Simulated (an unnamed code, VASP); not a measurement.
# One calculation of Al, two programs

```xyz
1
Lattice="-1.5690 1.6660 1.6175 1.5690 -1.6660 1.6175 1.5690 1.6660 -1.6175" Properties=species:S:1:pos:R:3 pbc="T T T"
Al    0.0000    0.0000    0.0000
```

Change from the starting cell: strain -0.0300 x Voigt [1, -1, 0, 0, 0, 0], atoms carried along.

Alike in both runs: task single point; functional PBE; k mesh 26 × 26 × 26; occupations gaussian, width 0.15 eV; no spin polarisation.

```csv
,VASP,unnamed code
version,VASP 6.6.1,unnamed code
potentials or method,"VASP PAW PBE potentials, release 64 (Al)","scalar-relativistic, plane waves, PAW"
plane-wave cutoff (eV),520,420
valence electrons in the cell,3,3
```

|  | VASP | unnamed code | unnamed code less VASP |
| --- | --- | --- | --- |
| gap on the k mesh at the Fermi level (eV) | none | none | - |
| pressure (GPa) | 0.0 | 0.0 | +0.02 |
| traceless stress, the component that is largest in VASP (GPa) | 1.04 | 1.04 | -0.002 |

A gap of «none» marks a metal or a gap that the smearing closes. With one functional, cell and mesh, what is left measures potentials, basis and numerics.

How long it took:

- unnamed code: 17 s of wall time on 1 thread of an Intel Xeon Platinum 8259CL (Skylake/Cascade Lake), started by `dft run input.yaml --threads 1 --pin off --max-ram 2560MiB --backend cpu --events-out ev --progress --plain --runs-dir out`.

Each run was timed once on a shared host, so it is rough. A run may also have computed things that aren't shown. The unnamed code was a development build.
